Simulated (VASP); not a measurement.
# Te2Pt in VASP: further runs, part 2 of 2

VASP 6.6.1. Earlier steps stand in the parts before.

## (4) Single point, revPBE+D3(BJ)

This run uses another cell than the first one.

INCAR

```
SYSTEM = Te2Pt
ALGO = Normal
DIPOL = 0.5 0.5 0.255
EDIFF = 1E-6
ENCUT = 400
GGA = RE
GGA_COMPAT = .FALSE.
IDIPOL = 3
ISIF = 2
ISMEAR = 0
IVDW = 12
LASPH = .TRUE.
LCHARG = .FALSE.
LDIPOL = .TRUE.
LREAL = .FALSE.
LWAVE = .FALSE.
NBANDS = 18
NELM = 120
NELMDL = -8
PREC = Accurate
SIGMA = 0.05
```

KPOINTS

```
k-points
0
G
  9 9 1
  0 0 0
```

POSCAR

```
Te2Pt
1.0
    3.9737191184      0.0000000000      0.0000000000
   -1.9868595592      3.4413417041      0.0000000000
    0.0000000000      0.0000000000     23.1325103488
Pt Te
1 2
Direct
    0.0000000000      0.0000000000      0.2554036505
    0.3333333333      0.6666666667      0.3162758846
    0.6666666667      0.3333333333      0.1945314163
```

Potentials or basis: VASP PAW PBE potentials, release 64 (Pt, Te).

Run with:

```bash
cat potpaw_PBE.64/Pt/POTCAR potpaw_PBE.64/Te/POTCAR > POTCAR
mpirun -np 1 vasp_std > vasp.out
```

OUTCAR:

```text
SYSTEM = Te2Pt
   EDIFF = 1E-6
   ENCUT = 400
   GGA = RE
   ISIF = 2
   ISMEAR = 0
   IVDW = 12
   LASPH = .TRUE.
   LREAL = .FALSE.
   NELM = 120
   NELMDL = -8
   PREC = Accurate
 IVDW          = 12

 ion  position               nearest neighbor table
   1  0.000  0.000  0.255-   2 2.69   2 2.69   2 2.69   3 2.69   3 2.69   3 2.69
   2  0.333  0.667  0.316-   1 2.69   1 2.69   1 2.69   3 3.63   3 3.63   3 3.63
   3  0.667  0.333  0.195-   1 2.69   1 2.69   1 2.69   2 3.63   2 3.63   2 3.63

  LATTYP: Found a hexagonal cell.
 ALAT       =     3.9737191184
 C/A-ratio  =     5.8213753060

  Lattice vectors:

 A1 = (   3.9737191184,   0.0000000000,   0.0000000000)
 A2 = (  -1.9868595592,   3.4413417041,   0.0000000000)
 A3 = (   0.0000000000,   0.0000000000,  23.1325103488)

Analysis of symmetry for initial positions (statically):
=====================================================================
 Subroutine PRICEL returns:
 Original cell was already a primitive cell.

 Routine SETGRP: Setting up the symmetry group for a
 hexagonal supercell.

 Subroutine GETGRP returns: Found 12 space group operations
 (whereof  6 operations were pure point group operations)
 out of a pool of 24 trial point group operations.
[... 165 lines left out ...]

 k-point     1 :       0.0000    0.0000    0.0000
  band No.  band energies     occupation
      1     -14.5188      2.00000
      2     -12.5626      2.00000
      3      -6.8102      2.00000
      4      -6.7206      2.00000
      5      -6.7206      2.00000
      6      -5.0104      2.00000
[... 229 lines left out ...]
      5      -6.6498      2.00000
      6      -5.3460      2.00000
[... 10 lines left out ...]
     17       5.6064      0.00000
     18       5.9476      0.00000

------------------------ aborting loop because EDIFF is reached ----------------------------------------

 vacuum level on the upper side and lower side of the slab       (xc-potential included)        -0.004        -0.004

 Edisp (eV)   -2.02003

 E8    (eV) :    -1.4937

  FORCE on cell =-STRESS in cart. coord.  units (eV):
  Direction    XX          YY          ZZ          XY          YZ          ZX
  --------------------------------------------------------------------------------------
  -------------------------------------------------------------------------------------
  Total      -0.38663    -0.38663     0.05361     0.00000     0.00000     0.00000
  in kB      -1.95818    -1.95818     0.27155     0.00000     0.00000     0.00000
  external pressure =       -1.21 kB  Pullay stress =        0.00 kB

 VOLUME and BASIS-vectors are now :
 -----------------------------------------------------------------------------
  energy-cutoff  :      400.00
  volume of cell :      316.34
      direct lattice vectors                 reciprocal lattice vectors
     3.973719118  0.000000000  0.000000000     0.251653418  0.145292169  0.000000000
    -1.986859559  3.441341704  0.000000000     0.000000000  0.290584338  0.000000000
     0.000000000  0.000000000 23.132510349     0.000000000  0.000000000  0.043229204

 POSITION                                       TOTAL-FORCE (eV/Angst)
 -----------------------------------------------------------------------------------
      0.00000      0.00000      5.90813         0.000000     -0.000000      0.000000
     -0.00000      2.29423      7.31626        -0.000000      0.000000      0.027668
      1.98686      1.14711      4.50000         0.000000      0.000000     -0.027668
 -----------------------------------------------------------------------------------
    total drift:                                0.000000      0.000000      0.000068

  FREE ENERGIE OF THE ION-ELECTRON SYSTEM (eV)
  ---------------------------------------------------
  free  energy   TOTEN  =       -14.4583080098 eV

  energy  without entropy=      -14.4583080098  energy(sigma->0) =      -14.45830801

 vacuum level on the upper side and lower side of the slab         2.994         2.994
```

OSZICAR:

```text
N       E                     dE             d eps       ncg     rms          rms(c)
DAV:   1     0.140325542586E+03    0.14033E+03   -0.61068E+03   432   0.711E+02
DAV:   2     0.182321097975E+01   -0.13850E+03   -0.13061E+03   616   0.142E+02
DAV:   3    -0.125785823721E+02   -0.14402E+02   -0.14293E+02   522   0.536E+01
[... 17 lines left out ...]
DAV:  21    -0.124382601307E+02   -0.11895E-04   -0.38444E-07   422   0.337E-03    0.420E-03
DAV:  22    -0.124382712359E+02   -0.11105E-04   -0.42763E-07   422   0.193E-03    0.168E-03
DAV:  23    -0.124382731875E+02   -0.19516E-05   -0.69799E-08   468   0.182E-03    0.743E-04
DAV:  24    -0.124382750431E+02   -0.18556E-05   -0.67891E-08   420   0.129E-03    0.325E-04
DAV:  25    -0.124382753614E+02   -0.31827E-06   -0.80818E-09   446   0.330E-04
   1 F= -.14458308E+02 E0= -.14458308E+02  d E =-.129534E-11
```

It took 1.9 min on 1 thread of Intel Xeon (Emerald Rapids), shared host; peak memory 0.36 GiB.

Results:

- Free energy: -14.4583 eV
- Largest force: 0.028 eV/Å
- Band gap on the k mesh: 0.70 eV (least direct gap 1.18 eV)
- Dispersion energy per atom: -0.673 eV

Forces on the atoms (eV/Å):
```
Pt   0.000  0.000  0.000
Te   0.000  0.000  0.028
Te   0.000  0.000 -0.028
```

Levels at points of the mesh, in eV from the valence-band top:
| k point | band 9 | band 10 | band 11 | band 12 | band 13 | band 14 |
| --- | --- | --- | --- | --- | --- | --- |
| (0.00, 0.00, 0.00) | -0.78 | 0.00 | 0.00 | 2.35 | 2.35 | 3.73 |

Caveat: the PAW data sets were made with another functional, which shifts forces and pressure a little; spin-orbit coupling is left out, which moves the levels of the heavy elements.

## (5) Single point, PBE+D3(BJ)

INCAR

```
ALGO = Normal
DIPOL = 0.5 0.5 0.500
EDIFF = 1E-6
ENCUT = 400
GGA = PE
GGA_COMPAT = F
IDIPOL = 3
ISIF = 2
ISMEAR = 0
IVDW = 12
LASPH = T
LCHARG = F
LDIPOL = T
LREAL = F
LWAVE = F
NBANDS = 18
NELM = 120
NELMDL = -8
PREC = Accurate
SIGMA = 0.1
```

KPOINTS

```
k-points
0
Gamma
  15 15 1
```

POSCAR

```
Te2Pt
1.0
    3.9737191314      0.0000000000      0.0000000000
   -1.9868595657      3.4413417153      0.0000000000
    0.0000000000      0.0000000000     32.0000000000
Pt Te
1 2
Direct
    0.0000000000      0.0000000000      0.5000000000
    0.3333333333      0.6666666667      0.5440039880
    0.6666666667      0.3333333333      0.4559960120
```

Potentials or basis: VASP PAW PBE potentials, release 64 (Pt, Te).

Run with:

```bash
cat potpaw_PBE.64/Pt/POTCAR potpaw_PBE.64/Te/POTCAR > POTCAR
mpirun -np 1 vasp_std > vasp.out
```

OUTCAR:

```text
EDIFF = 1E-6
   ENCUT = 400
   GGA = PE
   ISIF = 2
   ISMEAR = 0
   IVDW = 12
   LASPH = T
   LREAL = F
   NELM = 120
   NELMDL = -8
   PREC = Accurate
 IVDW          = 12

 ion  position               nearest neighbor table
   1  0.000  0.000  0.500-   2 2.69   3 2.69   3 2.69   2 2.69   3 2.69   2 2.69
   2  0.333  0.667  0.544-   1 2.69   1 2.69   1 2.69   3 3.63   3 3.63   3 3.63
   3  0.667  0.333  0.456-   1 2.69   1 2.69   1 2.69   2 3.63   2 3.63   2 3.63

  LATTYP: Found a hexagonal cell.
 ALAT       =     3.9737191314
 C/A-ratio  =     8.0529093632

  Lattice vectors:

 A1 = (   3.9737191314,   0.0000000000,   0.0000000000)
 A2 = (  -1.9868595657,   3.4413417153,   0.0000000000)
 A3 = (   0.0000000000,   0.0000000000,  32.0000000000)

Analysis of symmetry for initial positions (statically):
=====================================================================
 Subroutine PRICEL returns:
 Original cell was already a primitive cell.

 Routine SETGRP: Setting up the symmetry group for a
 hexagonal supercell.

 Subroutine GETGRP returns: Found 12 space group operations
 (whereof 12 operations were pure point group operations)
 out of a pool of 24 trial point group operations.

[... 175 lines left out ...]

 k-point     1 :       0.0000    0.0000    0.0000
  band No.  band energies     occupation
      1     -15.4605      2.00000
      2     -13.5054      2.00000
      3      -7.7355      2.00000
      4      -7.6453      2.00000
      5      -7.6453      2.00000
      6      -5.9293      2.00000
[... 481 lines left out ...]
      5      -7.0161      2.00000
      6      -6.3493      2.00000
[... 10 lines left out ...]
     17       4.3796      0.00000
     18       4.6237      0.00000

 [... further k-points ...]

------------------------ aborting loop because EDIFF is reached ----------------------------------------

 vacuum level on the upper side and lower side of the slab       (xc-potential included)        -0.095        -0.095

 Edisp (eV)   -1.03657

 E8    (eV) :    -0.5063

  FORCE on cell =-STRESS in cart. coord.  units (eV):
  Direction    XX          YY          ZZ          XY          YZ          ZX
  --------------------------------------------------------------------------------------
  -------------------------------------------------------------------------------------
  Total      -0.10896    -0.10896    -0.07641     0.00000     0.00000     0.00000
  in kB      -0.39895    -0.39895    -0.27975     0.00000     0.00000     0.00000
  external pressure =       -0.36 kB  Pullay stress =        0.00 kB

 VOLUME and BASIS-vectors are now :
 -----------------------------------------------------------------------------
  energy-cutoff  :      400.00
  volume of cell :      437.60
      direct lattice vectors                 reciprocal lattice vectors
     3.973719131  0.000000000  0.000000000     0.251653418  0.145292168  0.000000000
    -1.986859566  3.441341715  0.000000000     0.000000000  0.290584337  0.000000000
     0.000000000  0.000000000 32.000000000     0.000000000  0.000000000  0.031250000

 POSITION                                       TOTAL-FORCE (eV/Angst)
 -----------------------------------------------------------------------------------
      0.00000      0.00000     16.00000         0.000000      0.000000      0.000000
     -0.00000      2.29423     17.40813        -0.000000      0.000000     -0.019844
      1.98686      1.14711     14.59187         0.000000      0.000000      0.019844
 -----------------------------------------------------------------------------------
    total drift:                                0.000000     -0.000000     -0.000000

  FREE ENERGIE OF THE ION-ELECTRON SYSTEM (eV)
  ---------------------------------------------------
  free  energy   TOTEN  =       -14.5139255716 eV

  energy  without entropy=      -14.5139255544  energy(sigma->0) =      -14.51392556

 vacuum level on the upper side and lower side of the slab         2.107         2.107
```

OSZICAR:

```text
N       E                     dE             d eps       ncg     rms          rms(c)
DAV:   1     0.151878129199E+03    0.15188E+03   -0.55437E+03   972   0.674E+02
DAV:   2     0.384003253706E+01   -0.14804E+03   -0.13841E+03  1590   0.130E+02
DAV:   3    -0.136320209376E+02   -0.17472E+02   -0.17324E+02  1228   0.565E+01
[... 17 lines left out ...]
DAV:  21    -0.134773359724E+02   -0.92512E-05   -0.33745E-07  1012   0.366E-03    0.343E-03
DAV:  22    -0.134773466918E+02   -0.10719E-04   -0.32844E-07   956   0.160E-03    0.212E-03
DAV:  23    -0.134773487286E+02   -0.20368E-05   -0.39171E-08  1084   0.139E-03    0.136E-03
DAV:  24    -0.134773511123E+02   -0.23837E-05   -0.93300E-08   948   0.185E-03    0.511E-04
DAV:  25    -0.134773515052E+02   -0.39291E-06   -0.72031E-09  1086   0.449E-04
   1 F= -.14513926E+02 E0= -.14513926E+02  d E =-.171649E-07
```

stdout:

```text
POSCAR found type information on POSCAR PtTe
 POSCAR found :  2 types and       3 ions
 scaLAPACK will be used
 LDA part: xc-table for (Slater+PW92), standard interpolation
 POSCAR, INCAR and KPOINTS ok, starting setup
 FFT: planning ... GRIDC
 FFT: planning ... GRID_SOFT
 FFT: planning ... GRID
 WAVECAR not read
 entering main loop
```

Wall time 5.6 min (1 thread of Intel Xeon 8481C, shared host); peak memory 0.5 GiB.

Results:

* Free energy: -14.5139 eV
* Largest force: 0.020 eV/Å
* Band gap on the k mesh: 0.68 eV (least direct gap 1.14 eV)
* Dispersion energy per atom: -0.346 eV

Forces in eV/Å, atoms in the order of the input:
```
Pt   0.000  0.000  0.000
Te   0.000  0.000 -0.020
Te   0.000  0.000  0.020
```

Caveat: spin-orbit coupling is left out, which moves the levels of the heavy elements.

## (6) Single point, PBE+D3(BJ)

INCAR is that of step 5.

KPOINTS is that of step 5.

POSCAR

```
Te2Pt
1.0
    3.9737191015      0.0000000000      0.0000000000
   -1.9868595508      3.4413416894      0.0000000000
    0.0000000000      0.0000000000     32.0000000000
Pt Te
1 2
Direct
    0.0000000000      0.0000000000      0.5000000000
    0.3333333333      0.6666666667      0.5440039877
    0.6666666667      0.3333333333      0.4559960123
```

Potentials or basis: VASP PAW PBE potentials, release 64 (Pt, Te).

Run with:

```bash
cat potpaw_PBE.64/Pt/POTCAR potpaw_PBE.64/Te/POTCAR > POTCAR
mpirun -np 1 vasp_std > vasp.out
```

Run time: 4.2 min. Hardware: 1 thread of Intel Xeon (Emerald Rapids), shared host; peak memory 0.5 GiB.

Results (log left out):

* Free energy: -14.5139 eV
* Largest force: 0.020 eV/Å
* Band gap on the k mesh: 0.68 eV (least direct gap 1.14 eV)
* Dispersion energy per atom: -0.346 eV

Forces in eV/Å, atoms in the order of the input:
```
Pt   0.000  0.000  0.000
Te   0.000  0.000 -0.020
Te   0.000  0.000  0.020
```

Levels at points of the mesh, in eV from the valence-band top:
| k point | band 7 | band 8 | band 9 | band 10 | band 11 | band 12 | band 13 | band 14 | band 15 | band 16 |
| --- | --- | --- | --- | --- | --- | --- | --- | --- | --- | --- |
| (0.00, 0.00, 0.00) | -3.43 | -2.04 | -0.80 | 0.00 | 0.00 | 2.35 | 2.35 | 3.75 | 4.02 | 4.52 |

Caveat: spin-orbit coupling is left out, which moves the levels of the heavy elements.

## (7) Overview

| level | cell | k mesh | smearing | gap on the mesh (eV) | largest force (eV/Å) |
| --- | --- | --- | --- | --- | --- |
| PBE+D3(BJ) | a = 3.974, b = 3.974, c = 32.000 Å, angles 90.0, 90.0, 120.0°, 3 atoms | 9 × 9 × 1 | gaussian 0.02 eV | 0.67 | 0.02 |
| PBE+D3(BJ) | a = 3.974, b = 3.974, c = 23.133 Å, angles 90.0, 90.0, 120.0°, 3 atoms | 9 × 9 × 1 | gaussian 0.05 eV | 0.67 | 0.02 |
| revPBE+D3(BJ) | a = 3.974, b = 3.974, c = 23.133 Å, angles 90.0, 90.0, 120.0°, 3 atoms | 9 × 9 × 1 | gaussian 0.05 eV | 0.70 | 0.03 |
| PBE+D3(BJ) | a = 3.974, b = 3.974, c = 32.000 Å, angles 90.0, 90.0, 120.0°, 3 atoms | 15 × 15 × 1 | gaussian 0.1 eV | 0.68 | 0.02 |

Alike in all rows: task single point; potentials or basis VASP PAW PBE potentials, release 64 (Pt, Te); no spin polarisation; cutoff (eV) 400.

Caveats: spin-orbit coupling is left out, which moves the levels of the heavy elements; the PAW data sets were made with another functional, which shifts forces and pressure a little (at least some runs).

Absolute energies hang on the potentials; compare differences alone.
